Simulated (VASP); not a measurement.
# LaB6 (Pm-3m) in VASP: a series of runs

LaB6 is run at these levels: PBE; tasks: single point.

All numbers are computed with VASP 6.6.1; they aren't measurements. Logs are shortened: lines on timing, memory, paths and dates and some standing lists are left out, and cuts for length are marked.

### 1 The cell of the first run

Symmetry: Pm-3m, No. 221, cubic system. The conventional cell has a = 4.152 Å, b = 4.152 Å, c = 4.152 Å, α = 90.00°, β = 90.00°, γ = 90.00°. Within 4.2 Å of La (site symmetry m-3m) lie 24 B at 3.05 Å and 6 La at 4.15 Å. B (site symmetry 4mm) has 5 B at 1.66 to 1.76 Å within 2.2 Å.

### 2 Single point, PBE

INCAR

```
PREC = Accurate ; ENCUT = 500
EDIFF = 1E-6 ; ISMEAR = 0
SIGMA = 0.1 ; LREAL = F
LASPH = T ; NELM = 200
ALGO = Normal ; ISIF = 2
LWAVE = F ; LCHARG = F
GGA = PE ; NBANDS = 24
GGA_COMPAT = F ; LMAXMIX = 6
```

KPOINTS

```
regular mesh
0
Gamma
  6 6 6
```

POSCAR

```
LaB6
1.0
    4.1519322526      0.0000000000      0.0000000000
    0.0000000000      4.1519322526      0.0000000000
    0.0000000000      0.0000000000      4.1519322526
La B
1 6
Direct
    0.0000000000      0.0000000000      0.0000000000
    0.1996211445      0.5000000000      0.5000000000
    0.8003788555      0.5000000000      0.5000000000
    0.5000000000      0.5000000000      0.1996211445
    0.5000000000      0.5000000000      0.8003788555
    0.5000000000      0.1996211445      0.5000000000
    0.5000000000      0.8003788555      0.5000000000
```

Potentials or basis: VASP PAW PBE potentials, release 64 (La, B).

The run is started by

```bash
> cat potpaw_PBE.64/La/POTCAR potpaw_PBE.64/B/POTCAR > POTCAR
> mpirun -np 1 vasp_std > vasp.out
```

OUTCAR:

```text
PREC = Accurate
   ENCUT = 500
   EDIFF = 1E-6
   ISMEAR = 0
   LREAL = F
   LASPH = T
   NELM = 200
   ISIF = 2
   GGA = PE

 ion  position               nearest neighbor table
   1  0.000  0.000  0.000-
   2  0.200  0.500  0.500-   3 1.66   4 1.76   5 1.76   6 1.76   7 1.76
   3  0.800  0.500  0.500-   2 1.66   4 1.76   5 1.76   6 1.76   7 1.76
   4  0.500  0.500  0.200-   5 1.66   3 1.76   2 1.76   6 1.76   7 1.76
   5  0.500  0.500  0.800-   4 1.66   3 1.76   2 1.76   6 1.76   7 1.76
   6  0.500  0.200  0.500-   7 1.66   3 1.76   4 1.76   5 1.76   2 1.76
   7  0.500  0.800  0.500-   6 1.66   3 1.76   4 1.76   5 1.76   2 1.76

  LATTYP: Found a simple cubic cell.
 ALAT       =     4.1519322526

  Lattice vectors:

 A1 = (   4.1519322526,   0.0000000000,   0.0000000000)
 A2 = (   0.0000000000,   4.1519322526,   0.0000000000)
 A3 = (   0.0000000000,   0.0000000000,   4.1519322526)

Analysis of symmetry for initial positions (statically):
=====================================================================
 Subroutine PRICEL returns:
 Original cell was already a primitive cell.

 Routine SETGRP: Setting up the symmetry group for a
 simple cubic supercell.

 Subroutine GETGRP returns: Found 48 space group operations
 (whereof 48 operations were pure point group operations)
 out of a pool of 48 trial point group operations.

The static configuration has the point symmetry O_h .

Analysis of symmetry for dynamics (positions and initial velocities):
=====================================================================
 Subroutine PRICEL returns:
 Original cell was already a primitive cell.

 Routine SETGRP: Setting up the symmetry group for a
 simple cubic supercell.

 Subroutine GETGRP returns: Found 48 space group operations
 (whereof 48 operations were pure point group operations)
 out of a pool of 48 trial point group operations.

The dynamic configuration has the point symmetry O_h .

 Subroutine INISYM returns: Found 48 space group operations
 (whereof 48 operations are pure point group operations),
 and found     1 'primitive' translations

----------------------------------------------------------------------------------------

                                     Primitive cell

  volume of cell :      71.5733

  direct lattice vectors                    reciprocal lattice vectors
[... 94 lines left out ...]
   EDIFFG = 0.1E-04   stopping-criterion for IOM
   NSW    =      0    number of steps for IOM
   IBRION =     -1    ionic relax: 0-MD 1-quasi-New 2-CG
   NFREE  =      0    steps in history (QN), initial steepest desc. (CG)
   ISIF   =      2    stress and relaxation
   ISYM   =      2    0-nonsym 1-usesym 2-fastsym
   POTIM  = 0.5000    time-step for ionic-motion
   TEBEG  =    0.0;   TEEND  =   0.0 temperature during run
   PSTRESS=    0.0 pullay stress
   NELECT =      29.0000    total number of electrons
   NUPDOWN=      -1.0000    fix difference up-down
   EMIN   =  10.00;   EMAX   =-10.00  energy-range for DOS
   EFERMI =   0.00;   METHOD = LEGACY
   ISMEAR =     0;   SIGMA  =   0.10  broadening in eV -4-tet -1-fermi 0-gaus
   EFERMI_NEDOS =   21; number of points for ismear=-14 and -15
   IALGO  =     38    algorithm
   IMIX   =      4    mixing-type and parameters
     AMIX     =   0.40;   BMIX     =  1.00
     AMIX_MAG =   1.60;   BMIX_MAG =  1.00
  volume/ion in A,a.u.               =      10.22        69.00
  Fermi-wavevector in a.u.,A,eV,Ry     =   1.211408  2.289230 19.966689  1.467510
  Thomas-Fermi vector in A             =   2.346925
   LORBIT       =      0    0 simple, 1 ext, 2 COOP (PROOUT), +10 PAW based schemes
   GGA     = PE    functional components
   LHFCALC =     F    Hartree Fock is set to
   AEXX    =    0.0000 exact exchange contribution
   IVDW    =     0    specifies the selected vdW correction
   LEPSILON=     F    determine dielectric tensor
   LRPA    =     F    only Hartree local field effects (RPA)
 non-spin polarized calculation
 Gauss-broadening in eV      SIGMA  =   0.10
  energy-cutoff  :      500.00
  volume of cell :       71.57
 maximum number of plane-waves:      1856
   NGX = 15   NGY = 15   NGZ = 15

 number of electron      29.0000001 magnetization

 Free energy of the ion-electron system (eV)
  ---------------------------------------------------
  ext. energy  EPLUGINS =         0.00000000
  ---------------------------------------------------
  free energy    TOTEN  =       -49.04216544 eV

  energy without entropy =      -49.03582082  energy(sigma->0) =      -49.03899313

 E-fermi :   8.6156     XC(G=0): -11.2674

 val. band max:        8.5966311723   @ k =   0.5000   0.3333   0.0000
 cond. band min:       8.6727552329   @ k =   0.1667   0.1667   0.0000
 fundamental gap:      0.0761240606
 Fermi energy:         8.6156439167

 k-point     1 :       0.0000    0.0000    0.0000
  band No.  band energies     occupation
      1     -24.4690      2.00000
      2      -8.1995      2.00000
      3      -8.1995      2.00000
      4      -8.1995      2.00000
      5      -6.9419      2.00000
      6       0.6828      2.00000
[... 529 lines left out ...]
     23      13.0755      0.00000
     24      13.0924      0.00000

------------------------ aborting loop because EDIFF is reached ----------------------------------------

  FORCE on cell =-STRESS in cart. coord.  units (eV):
  Direction    XX          YY          ZZ          XY          YZ          ZX
  --------------------------------------------------------------------------------------
  -------------------------------------------------------------------------------------
  Total        0.1279946      0.1279946      0.1279946      0.0000000      0.0000000      0.0000000
  in kB        2.8651778      2.8651778      2.8651778      0.0000000      0.0000000      0.0000000
  external PRESSURE =       2.8651778 kB  Pullay stress =       0.0000000 kB

 VOLUME and BASIS-vectors are now :
 -----------------------------------------------------------------------------
  energy-cutoff  :      500.00
  volume of cell :       71.57
      direct lattice vectors                 reciprocal lattice vectors
     4.151932253  0.000000000  0.000000000     0.240851714  0.000000000  0.000000000
     0.000000000  4.151932253  0.000000000     0.000000000  0.240851714  0.000000000
     0.000000000  0.000000000  4.151932253     0.000000000  0.000000000  0.240851714

 POSITION                                       TOTAL-FORCE (eV/Angst)
 -----------------------------------------------------------------------------------
      0.00000      0.00000      0.00000        -0.000000     -0.000000      0.000000
      0.82881      2.07597      2.07597         0.010499     -0.000000      0.000000
      3.32312      2.07597      2.07597        -0.010499     -0.000000      0.000000
      2.07597      2.07597      0.82881         0.000000     -0.000000      0.010499
      2.07597      2.07597      3.32312        -0.000000     -0.000000     -0.010499
      2.07597      0.82881      2.07597        -0.000000      0.010499      0.000000
      2.07597      3.32312      2.07597        -0.000000     -0.010499      0.000000
 -----------------------------------------------------------------------------------
    total drift:                                0.000000      0.000000     -0.000000

  FREE ENERGIE OF THE ION-ELECTRON SYSTEM (eV)
  ---------------------------------------------------
  free  energy   TOTEN  =       -49.0421654376 eV

  energy  without entropy=      -49.0358208245  energy(sigma->0) =      -49.03899313
```

OSZICAR:

```text
N       E                     dE             d eps       ncg     rms          rms(c)
DAV:   1     0.190843729831E+03    0.19084E+03   -0.10806E+04  1040   0.147E+03
DAV:   2    -0.287553983096E+02   -0.21960E+03   -0.18690E+03  1128   0.266E+02
DAV:   3    -0.525045779757E+02   -0.23749E+02   -0.22781E+02  1416   0.105E+02
DAV:   4    -0.534942485072E+02   -0.98967E+00   -0.98682E+00  1736   0.185E+01
DAV:   5    -0.535212638476E+02   -0.27015E-01   -0.27002E-01  1416   0.253E+00    0.911E+00
DAV:   6    -0.493813117718E+02    0.41400E+01   -0.91916E+00  1568   0.155E+01    0.462E+00
DAV:   7    -0.490692190126E+02    0.31209E+00   -0.37297E+00  1496   0.889E+00    0.196E+00
DAV:   8    -0.491945394231E+02   -0.12532E+00   -0.14994E+00  1616   0.120E+01    0.142E+00
DAV:   9    -0.490734531536E+02    0.12109E+00   -0.19931E-01  1632   0.349E+00    0.796E-01
DAV:  10    -0.490438566628E+02    0.29596E-01   -0.26847E-01  1672   0.402E+00    0.238E-01
DAV:  11    -0.490427676209E+02    0.10890E-02   -0.20856E-02  1552   0.119E+00    0.129E-01
DAV:  12    -0.490428233116E+02   -0.55691E-04   -0.55946E-04  1584   0.164E-01    0.106E-01
DAV:  13    -0.490421590065E+02    0.66431E-03   -0.32204E-03  1672   0.503E-01    0.119E-02
DAV:  14    -0.490421687243E+02   -0.97177E-05   -0.16421E-04  1448   0.875E-02    0.867E-03
DAV:  15    -0.490421663374E+02    0.23869E-05   -0.99472E-06  1688   0.245E-02    0.403E-03
DAV:  16    -0.490421657452E+02    0.59217E-06   -0.11814E-05  1632   0.283E-02    0.468E-03
DAV:  17    -0.490421654376E+02    0.30754E-06   -0.13932E-06  1144   0.120E-02
   1 F= -.49042165E+02 E0= -.49038993E+02  d E =-.634461E-02
```

stdout:

```text
POSCAR found type information on POSCAR LaB
 POSCAR found :  2 types and       7 ions
 scaLAPACK will be used
 LDA part: xc-table for (Slater+PW92), standard interpolation
 POSCAR, INCAR and KPOINTS ok, starting setup
 FFT: planning ... GRIDC
 FFT: planning ... GRID_SOFT
 FFT: planning ... GRID
 WAVECAR not read
 entering main loop
```

It used 53 s of CPU time on 1 thread of Intel Xeon 8481C, with other jobs on the host.

Results:

| Property | Result |
| --- | --- |
| Free energy | -49.0422 eV |
| Pressure | 0.3 GPa |
| Largest force | 0.010 eV/Å |
| Band gap on the k mesh | zero (an odd number of electrons rules out a gap without spin polarisation) |

Forces on the atoms (eV/Å):
```
La   0.000  0.000  0.000
B    0.010  0.000  0.000
B   -0.010  0.000  0.000
B    0.000  0.000  0.010
B    0.000  0.000 -0.010
B    0.000  0.010  0.000
B    0.000 -0.010  0.000
```

Levels at points of the mesh, in eV from the Fermi level:
| k point | band 10 | band 11 | band 12 | band 13 | band 14 | band 15 | band 16 | band 17 | band 18 | band 19 |
| --- | --- | --- | --- | --- | --- | --- | --- | --- | --- | --- |
| (0.00, 0.00, 0.00) | -6.99 | -6.99 | -1.88 | -1.88 | -1.88 | 0.19 | 0.19 | 0.19 | 1.49 | 1.49 |
| (0.50, 0.00, 0.00) | -6.49 | -3.48 | -3.48 | -3.21 | -2.50 | -1.49 | 1.45 | 1.55 | 1.55 | 1.90 |
| (0.50, 0.50, 0.00) | -6.19 | -4.47 | -4.47 | -2.91 | -2.91 | 1.01 | 1.01 | 1.93 | 1.96 | 1.96 |
| (0.50, 0.50, 0.50) | -4.74 | -4.74 | -2.41 | -2.41 | -2.41 | 1.45 | 1.74 | 1.74 | 1.74 | 1.76 |

Caveat: spin-orbit coupling is left out, which moves the levels of the heavy elements; an odd number of electrons without spin polarisation forces a metal; a magnetic or distorted state may lie lower.

### 3 Single point, PBE

This run uses another cell than the first one, of 10.25 Å³/atom.

INCAR

```
SYSTEM = LaB6
  PREC = Accurate
  ENCUT = 500
  EDIFF = 1E-6
  ISMEAR = 0
  SIGMA = 0.05
  LREAL = .False.
  LASPH = .True.
  NELM = 200
  ALGO = Normal
  ISIF = 2
  LWAVE = .False.
  LCHARG = .False.
  GGA = PE
  NBANDS = 24
  GGA_COMPAT = .False.
  LMAXMIX = 6
```

KPOINTS

```
Automatic mesh
0
Gamma
  8 8 8
  0 0 0
```

POSCAR

```
LaB6
1.0
    4.1547903365      0.0000000000      0.0000000000
    0.0000000000      4.1547903365      0.0000000000
    0.0000000000      0.0000000000      4.1547903365
La B
1 6
Direct
    0.0000000000      0.0000000000      0.0000000000
    0.1998244692      0.5000000000      0.5000000000
    0.8001755308      0.5000000000      0.5000000000
    0.5000000000      0.5000000000      0.1998244692
    0.5000000000      0.5000000000      0.8001755308
    0.5000000000      0.1998244692      0.5000000000
    0.5000000000      0.8001755308      0.5000000000
```

Potentials or basis: VASP PAW PBE potentials, release 64 (La, B).

The run is started by

```bash
> cat potpaw_PBE.64/La/POTCAR potpaw_PBE.64/B/POTCAR > POTCAR
> mpirun -np 1 vasp_std > vasp.out
```

Run time: 56 s. Hardware: 1 thread of Intel Xeon 8481C, shared host; peak memory 0.21 GiB.

It converged, with:

* Free energy: -49.0521 eV
* Pressure: -0.1 GPa
* Largest force: 0.012 eV/Å
* Band gap on the k mesh: zero (an odd number of electrons rules out a gap without spin polarisation)

Forces on the atoms (eV/Å):
```
La   0.000  0.000  0.000
B   -0.012  0.000  0.000
B    0.012  0.000  0.000
B    0.000  0.000 -0.012
B    0.000  0.000  0.012
B    0.000 -0.012  0.000
B    0.000  0.012  0.000
```

Levels at points of the mesh, in eV from the Fermi level:
| k point | band 10 | band 11 | band 12 | band 13 | band 14 | band 15 | band 16 | band 17 | band 18 | band 19 |
| --- | --- | --- | --- | --- | --- | --- | --- | --- | --- | --- |
| (0.00, 0.00, 0.00) | -6.91 | -6.91 | -1.81 | -1.81 | -1.81 | 0.27 | 0.27 | 0.27 | 1.57 | 1.57 |
| (0.50, 0.00, 0.00) | -6.40 | -3.40 | -3.40 | -3.13 | -2.41 | -1.43 | 1.51 | 1.63 | 1.63 | 1.96 |
| (0.50, 0.50, 0.00) | -6.11 | -4.39 | -4.39 | -2.83 | -2.83 | 1.07 | 1.07 | 1.98 | 2.01 | 2.01 |
| (0.50, 0.50, 0.50) | -4.66 | -4.66 | -2.34 | -2.34 | -2.34 | 1.51 | 1.79 | 1.79 | 1.79 | 1.81 |

Caveat: spin-orbit coupling is left out, which moves the levels of the heavy elements; an odd number of electrons without spin polarisation forces a metal; a magnetic or distorted state may lie lower.

The gap in the log of VASP goes by the Fermi energy; the results here count the filled bands.